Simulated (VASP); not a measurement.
# AcP3 (Pm-3m) in VASP: notebook

Runs on AcP3. Level: PBEsol. Tasks: single point.

Program: VASP 6.6.1. These are calculated values, not measurements. Logs are shortened: lines on timing, memory, paths and dates and some standing lists are left out, and cuts for length are marked.

## (1) The cell of the first run

It takes space group Pm-3m (No. 221, cubic). The conventional cell has a = 4.685 Å, b = 4.685 Å, c = 4.685 Å, α = 90.00°, β = 90.00°, γ = 90.00°. Ac (site symmetry m-3m) has 12 P at 3.31 Å within 4.4 Å. Within 4.4 Å of P (site symmetry 4/mmm) lie 4 Ac at 3.31 Å and 8 P at 3.31 Å.

## (2) Single point, PBEsol

Contents of INCAR:

```
SYSTEM = AcP3
PREC = Accurate
ENCUT = 520
EDIFF = 1E-7
ISMEAR = 0
SIGMA = 0.05
LREAL = .FALSE.
LASPH = .TRUE.
NELM = 100
ALGO = Fast
ISIF = 2
LWAVE = .FALSE.
LCHARG = .FALSE.
GGA = PS
NBANDS = 21
```

Contents of KPOINTS:

```
regular mesh
0
G
  4 4 4
  0 0 0
```

Contents of POSCAR:

```
AcP3
1.0
    4.6854355234      0.0000000000      0.0000000000
    0.0000000000      4.6854355234      0.0000000000
    0.0000000000      0.0000000000      4.6854355234
Ac P
1 3
Direct
    0.0000000000      0.0000000000      0.0000000000
    0.0000000000      0.5000000000      0.5000000000
    0.5000000000      0.5000000000      0.0000000000
    0.5000000000      0.0000000000      0.5000000000
```

Potentials or basis: VASP PAW PBE potentials, release 64 (Ac, P).

Launch:

```sh
cat potpaw_PBE.64/Ac/POTCAR potpaw_PBE.64/P/POTCAR > POTCAR
mpirun -np 1 vasp_std > vasp.out
```

OUTCAR:

```text
SYSTEM = AcP3
   PREC = Accurate
   ENCUT = 520
   EDIFF = 1E-7
   ISMEAR = 0
   LREAL = .FALSE.
   LASPH = .TRUE.
   NELM = 100
   ISIF = 2
   GGA = PS

 ion  position               nearest neighbor table
   1  0.000  0.000  0.000-   2 3.31   3 3.31   4 3.31   2 3.31   4 3.31   2 3.31   3 3.31   2 3.31
                             3 3.31   4 3.31   4 3.31   3 3.31
   2  0.000  0.500  0.500-   1 3.31   1 3.31   1 3.31   1 3.31
   3  0.500  0.500  0.000-   1 3.31   1 3.31   1 3.31   1 3.31
   4  0.500  0.000  0.500-   1 3.31   1 3.31   1 3.31   1 3.31

  LATTYP: Found a simple cubic cell.
 ALAT       =     4.6854355234

  Lattice vectors:

 A1 = (   4.6854355234,   0.0000000000,   0.0000000000)
 A2 = (   0.0000000000,   4.6854355234,   0.0000000000)
 A3 = (   0.0000000000,   0.0000000000,   4.6854355234)

Analysis of symmetry for initial positions (statically):
=====================================================================
 Subroutine PRICEL returns:
 Original cell was already a primitive cell.

 Routine SETGRP: Setting up the symmetry group for a
 simple cubic supercell.

 Subroutine GETGRP returns: Found 48 space group operations
 (whereof 48 operations were pure point group operations)
 out of a pool of 48 trial point group operations.

The static configuration has the point symmetry O_h .

Analysis of symmetry for dynamics (positions and initial velocities):
=====================================================================
 Subroutine PRICEL returns:
 Original cell was already a primitive cell.

 Routine SETGRP: Setting up the symmetry group for a
 simple cubic supercell.

 Subroutine GETGRP returns: Found 48 space group operations
 (whereof 48 operations were pure point group operations)
 out of a pool of 48 trial point group operations.

The dynamic configuration has the point symmetry O_h .

 Subroutine INISYM returns: Found 48 space group operations
 (whereof 48 operations are pure point group operations),
 and found     1 'primitive' translations

----------------------------------------------------------------------------------------

                                     Primitive cell

  volume of cell :     102.8608

  direct lattice vectors                    reciprocal lattice vectors
     4.685435523  0.000000000  0.000000000     0.213427331  0.000000000  0.000000000
     0.000000000  4.685435523  0.000000000     0.000000000  0.213427331  0.000000000
     0.000000000  0.000000000  4.685435523     0.000000000  0.000000000  0.213427331

  length of vectors
     4.685435523  4.685435523  4.685435523     0.213427331  0.213427331  0.213427331

  position of ions in fractional coordinates (direct lattice)
     0.000000000  0.000000000  0.000000000
     0.000000000  0.500000000  0.500000000
     0.500000000  0.500000000  0.000000000
     0.500000000  0.000000000  0.500000000

  ion indices of the primitive-cell ions
   primitive index   ion index
                 1           1
                 2           2
                 3           3
                 4           4

----------------------------------------------------------------------------------------

 KPOINTS: regular mesh

Automatic generation of k-mesh.
 Grid dimensions read from file:
 generate k-points for:    4    4    4

 Generating k-lattice:

  Cartesian coordinates                     Fractional coordinates (reciprocal lattice)
     0.053356833  0.000000000  0.000000000     0.250000000  0.000000000  0.000000000
     0.000000000  0.053356833  0.000000000     0.000000000  0.250000000  0.000000000
     0.000000000  0.000000000  0.053356833     0.000000000  0.000000000  0.250000000

  Length of vectors
     0.053356833  0.053356833  0.053356833

  Shift w.r.t. Gamma in fractional coordinates (k-lattice)
     0.000000000  0.000000000  0.000000000

 Subroutine IBZKPT returns following result:
 ===========================================

 Found     10 irreducible k-points:

 Following reciprocal coordinates:
            Coordinates               Weight
  0.000000  0.000000  0.000000      1.000000
  0.250000  0.000000  0.000000      6.000000
  0.500000  0.000000  0.000000      3.000000
  0.250000  0.250000  0.000000     12.000000
  0.500000  0.250000  0.000000     12.000000
  0.500000  0.500000  0.000000      3.000000
  0.250000  0.250000  0.250000      8.000000
  0.500000  0.250000  0.250000     12.000000
  0.500000  0.500000  0.250000      6.000000
  0.500000  0.500000  0.500000      1.000000
   k-points           NKPTS =     10   k-points in BZ     NKDIM =     10   number of bands    NBANDS=     21
   number of dos      NEDOS =    301   number of ions     NIONS =      4
   total plane-waves  NPLWV =  46656
   dimension x,y,z NGX =    36 NGY =   36 NGZ =   36
   dimension x,y,z NGXF=    72 NGYF=   72 NGZF=   72
   ions per type =               1   3
   NGX,Y,Z   is equivalent  to a cutoff of  12.77, 12.77, 12.77 a.u.
   NGXF,Y,Z  is equivalent  to a cutoff of  25.55, 25.55, 25.55 a.u.
 SYSTEM =  AcP3
   PREC   = accura    normal or accurate (medium, high low for compatibility)
   ISTART =      0    job   : 0-new  1-cont  2-samecut
   ICHARG =      2    charge: 1-file 2-atom 10-const
   ISPIN  =      1    spin polarized calculation?
   LNONCOLLINEAR =      F non collinear calculations
   LSORBIT =      F    spin-orbit coupling
   LASPH  =      T    aspherical Exc in radial PAW
   ENCUT  =  520.0 eV  38.22 Ry    6.18 a.u.   8.71  8.71  8.71*2*pi/ulx,y,z
   NELM   =    100;   NELMIN=  2; NELMDL= -5     # of ELM steps
   EDIFF  = 0.1E-06   stopping-criterion for ELM
   LREAL  =      F    real-space projection
   EDIFFG = 0.1E-05   stopping-criterion for IOM
   NSW    =      0    number of steps for IOM
   IBRION =     -1    ionic relax: 0-MD 1-quasi-New 2-CG
   NFREE  =      0    steps in history (QN), initial steepest desc. (CG)
   ISIF   =      2    stress and relaxation
   ISYM   =      2    0-nonsym 1-usesym 2-fastsym
   POTIM  = 0.5000    time-step for ionic-motion
   TEBEG  =    0.0;   TEEND  =   0.0 temperature during run
   PSTRESS=    0.0 pullay stress
   NELECT =      26.0000    total number of electrons
   NUPDOWN=      -1.0000    fix difference up-down
   EMIN   =  10.00;   EMAX   =-10.00  energy-range for DOS
   EFERMI =   0.00;   METHOD = LEGACY
   ISMEAR =     0;   SIGMA  =   0.05  broadening in eV -4-tet -1-fermi 0-gaus
   EFERMI_NEDOS =   21; number of points for ismear=-14 and -15
   IALGO  =     68    algorithm
   IMIX   =      4    mixing-type and parameters
     AMIX     =   0.40;   BMIX     =  1.00
     AMIX_MAG =   1.60;   BMIX_MAG =  1.00
  volume/ion in A,a.u.               =      25.72       173.53
  Fermi-wavevector in a.u.,A,eV,Ry     =   1.035101  1.956057 14.577740  1.071434
  Thomas-Fermi vector in A             =   2.169428
   LORBIT       =      0    0 simple, 1 ext, 2 COOP (PROOUT), +10 PAW based schemes
   GGA     = PS    functional components
   LHFCALC =     F    Hartree Fock is set to
   AEXX    =    0.0000 exact exchange contribution
   IVDW    =     0    specifies the selected vdW correction
   LEPSILON=     F    determine dielectric tensor
   LRPA    =     F    only Hartree local field effects (RPA)
 non-spin polarized calculation
 RMM-DIIS sequential band-by-band and
 Gauss-broadening in eV      SIGMA  =   0.05
  energy-cutoff  :      520.00
  volume of cell :      102.86
 maximum number of plane-waves:      2800
 NGX is ok and might be reduce to    36
   NGX = 17   NGY = 17   NGZ = 17

 number of electron      26.0000006 magnetization

 Free energy of the ion-electron system (eV)
  ---------------------------------------------------
  ext. energy  EPLUGINS =         0.00000000
  ---------------------------------------------------
  free energy    TOTEN  =       -22.28928775 eV

  energy without entropy =      -22.28446058  energy(sigma->0) =      -22.28687417

 E-fermi :   5.4504     XC(G=0):  -9.9471

 val. band max:        5.4352316099   @ k =   0.5000   0.2500   0.0000
 cond. band min:       5.5809366415   @ k =   0.5000   0.2500   0.2500
 fundamental gap:      0.1457050316
 Fermi energy:         5.4504492616

 k-point     1 :       0.0000    0.0000    0.0000
  band No.  band energies     occupation
      1     -29.3795      2.00000
      2      -9.1268      2.00000
      3      -9.1268      2.00000
      4      -9.1268      2.00000
      5      -5.9036      2.00000
      6      -2.9033      2.00000
[... 13 lines left out ...]
     20       7.8196      0.00000
     21       7.9482      0.00000

 k-point     2 :       0.2500    0.0000    0.0000
  band No.  band energies     occupation
      1     -29.3773      2.00000
      2      -9.3507      2.00000
      3      -9.1090      2.00000
      4      -9.1090      2.00000
      5      -5.3937      2.00000
      6      -3.2995      2.00000
[... 13 lines left out ...]
     20       9.3321      0.00000
     21       9.3353      0.00000

 k-point     3 :       0.5000    0.0000    0.0000
  band No.  band energies     occupation
      1     -29.3751      2.00000
      2      -9.5427      2.00000
      3      -9.0911      2.00000
      4      -9.0911      2.00000
      5      -4.3500      2.00000
      6      -4.2897      2.00000
[... 13 lines left out ...]
     20      10.1545      0.00000
     21      11.0056      0.00000

 k-point     4 :       0.2500    0.2500    0.0000
  band No.  band energies     occupation
      1     -29.3752      2.00000
      2      -9.3377      2.00000
      3      -9.2735      2.00000
      4      -9.0920      2.00000
      5      -4.9961      2.00000
      6      -3.2700      2.00000
[... 13 lines left out ...]
     20       9.6047      0.00000
     21       9.8106      0.00000

 k-point     5 :       0.5000    0.2500    0.0000
  band No.  band energies     occupation
      1     -29.3730      2.00000
      2      -9.4802      2.00000
      3      -9.2603      2.00000
      4      -9.0747      2.00000
      5      -4.2966      2.00000
      6      -3.9340      2.00000
[... 13 lines left out ...]
     20      10.1393      0.00000
     21      10.9984      0.00000

 k-point     6 :       0.5000    0.5000    0.0000
  band No.  band energies     occupation
      1     -29.3709      2.00000
      2      -9.4145      2.00000
      3      -9.4145      2.00000
      4      -9.0582      2.00000
      5      -4.2167      2.00000
      6      -3.5506      2.00000
[... 13 lines left out ...]
     20      10.1932      0.00000
     21      10.9934      0.00000

 k-point     7 :       0.2500    0.2500    0.2500
  band No.  band energies     occupation
      1     -29.3731      2.00000
      2      -9.3194      2.00000
      3      -9.2366      2.00000
      4      -9.2366      2.00000
      5      -4.7121      2.00000
      6      -3.3544      2.00000
[... 13 lines left out ...]
     20      10.7331      0.00000
     21      11.0361      0.00000

 k-point     8 :       0.5000    0.2500    0.2500
  band No.  band energies     occupation
      1     -29.3710      2.00000
      2      -9.4215      2.00000
      3      -9.2460      2.00000
      4      -9.1987      2.00000
      5      -4.2157      2.00000
      6      -3.8347      2.00000
[... 13 lines left out ...]
     20       9.9894      0.00000
     21      10.7842      0.00000

 k-point     9 :       0.5000    0.5000    0.2500
  band No.  band energies     occupation
      1     -29.3689      2.00000
      2      -9.3600      2.00000
      3      -9.3600      2.00000
      4      -9.1839      2.00000
      5      -4.0976      2.00000
      6      -3.7605      2.00000
[... 13 lines left out ...]
     20      10.4385      0.00000
     21      10.4733      0.00000

 k-point    10 :       0.5000    0.5000    0.5000
  band No.  band energies     occupation
      1     -29.3669      2.00000
      2      -9.3031      2.00000
      3      -9.3031      2.00000
      4      -9.3031      2.00000
      5      -3.9643      2.00000
      6      -3.9643      2.00000
[... 13 lines left out ...]
     20       9.7510      0.00000
     21      10.8697      0.00000

------------------------ aborting loop because EDIFF is reached ----------------------------------------

  FORCE on cell =-STRESS in cart. coord.  units (eV):
  Direction    XX          YY          ZZ          XY          YZ          ZX
  --------------------------------------------------------------------------------------
  -------------------------------------------------------------------------------------
  Total       -8.1835758     -8.1835758     -8.1835758     -0.0000000     -0.0000000      0.0000000
  in kB     -127.4687695   -127.4687695   -127.4687695     -0.0000000     -0.0000000      0.0000000
  external PRESSURE =    -127.4687695 kB  Pullay stress =       0.0000000 kB

 VOLUME and BASIS-vectors are now :
 -----------------------------------------------------------------------------
  energy-cutoff  :      520.00
  volume of cell :      102.86
      direct lattice vectors                 reciprocal lattice vectors
     4.685435523  0.000000000  0.000000000     0.213427331  0.000000000  0.000000000
     0.000000000  4.685435523  0.000000000     0.000000000  0.213427331  0.000000000
     0.000000000  0.000000000  4.685435523     0.000000000  0.000000000  0.213427331

 POSITION                                       TOTAL-FORCE (eV/Angst)
 -----------------------------------------------------------------------------------
      0.00000      0.00000      0.00000         0.000000      0.000000      0.000000
      0.00000      2.34272      2.34272         0.000000      0.000000      0.000000
      2.34272      2.34272      0.00000         0.000000      0.000000      0.000000
      2.34272      0.00000      2.34272         0.000000      0.000000      0.000000
 -----------------------------------------------------------------------------------
    total drift:                               -0.000000      0.000000      0.000000

  FREE ENERGIE OF THE ION-ELECTRON SYSTEM (eV)
  ---------------------------------------------------
  free  energy   TOTEN  =       -22.2892877544 eV

  energy  without entropy=      -22.2844605824  energy(sigma->0) =      -22.28687417
```

Wall time 35 s (1 thread of Intel Xeon Platinum 8259CL at 2.50GHz (Skylake/Cascade Lake), shared host); peak memory 0.22 GiB.

Results:

```yaml
Free_energy: -22.2893 eV
Pressure: -12.7 GPa
Band_gap_on_the_k_mesh: zero (bands 13 and 14 overlap by 2.38 eV)
```

Levels at points of the mesh, in eV from the Fermi level:
```tsv
k point	band 10	band 11	band 12	band 13	band 14	band 15	band 16	band 17
(0.00, 0.00, 0.00)	-2.86	-0.55	-0.55	-0.55	1.60	1.60	2.09	2.09
(0.50, 0.00, 0.00)	-2.41	-1.82	-1.15	-1.15	-0.60	1.01	1.01	2.87
(0.50, 0.50, 0.00)	-2.15	-2.15	-1.11	-0.91	-0.91	1.21	2.09	3.45
(0.50, 0.50, 0.50)	-2.73	-2.73	1.46	1.46	1.46	2.24	2.24	2.52
```

Caveat: the cell stands under tension; the PAW data sets were made with another functional, which shifts forces and pressure a little; spin-orbit coupling is left out, which moves the levels of the heavy elements.

[end of part 1 of 2]

The gap in the log of VASP goes by the Fermi energy; the results here count the filled bands.